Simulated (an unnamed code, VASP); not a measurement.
**LiNbO3: VASP beside the unnamed code**

```
Li Nb O
1.0
    -5.13796    0.00000    0.00000
    -2.56898   -4.44960    0.00000
    -8.99117   -5.19106    9.25462
Li Nb O
4 4 12
Direct
  0.83778 0.83778 0.62549
  0.75443 0.75443 0.12549
  0.79610 0.79610 0.37549
  0.87945 0.87945 0.87549
  0.33105 0.33105 0.20267
  0.41440 0.41440 0.70267
  0.45608 0.45608 0.95267
  0.37273 0.37273 0.45267
  0.60283 0.96055 0.79728
  0.51948 0.87720 0.29728
  0.34872 0.60283 0.79728
  0.26537 0.51948 0.29728
  0.96055 0.34872 0.79728
  0.87720 0.26537 0.29728
  0.47781 0.22370 0.04728
  0.56116 0.30705 0.54728
  0.22370 0.83552 0.04728
  0.30705 0.91887 0.54728
  0.83552 0.47781 0.04728
  0.91887 0.56116 0.54728
```

Alike in both runs: task single point; functional r2SCAN; k mesh 5 × 5 × 3; occupations gaussian, width 0.05 eV; no spin polarisation.

|  | VASP | unnamed code |
| --- | --- | --- |
| version | VASP 6.6.1 | unnamed code |
| potentials or method | VASP PAW PBE potentials, release 64 (Li_sv, Nb_sv, O), cutoff 520 eV | scalar-relativistic, plane waves, PAW |
| valence electrons in the cell | 136 | 136 |

The unnamed code gave:

* gap on the k mesh at the Fermi level (eV): 2.07
* least direct gap on the mesh (eV): 2.28
* rms of the force components (eV/Å): 31.921

Task: Estimate VASP's values.

Result: gap on the k mesh at the Fermi level (eV): 2.04; least direct gap on the mesh (eV): 2.24; rms of the force components (eV/Å): 31.707.

VASP's potentials were made for PBE, not for r2SCAN. Atom by atom the forces differ by 0.224 eV/Å (rms over components).

Noted on VASP's run: the cutoff is under 1.25 times that of the potentials, so the pressure is a little rough.

How long it took:

- unnamed code: 128 s of wall time on 2 threads of an Arm Neoverse V2, started by `dft run input.yaml --threads 2 --pin off --max-ram 5120MiB --backend cpu --events-out ev --progress --plain --runs-dir out`.

Each time is that of a single run on a shared host, so it is rough. A time includes anything else that the run computed. The unnamed code was a development build. These times show the scale of the cost.
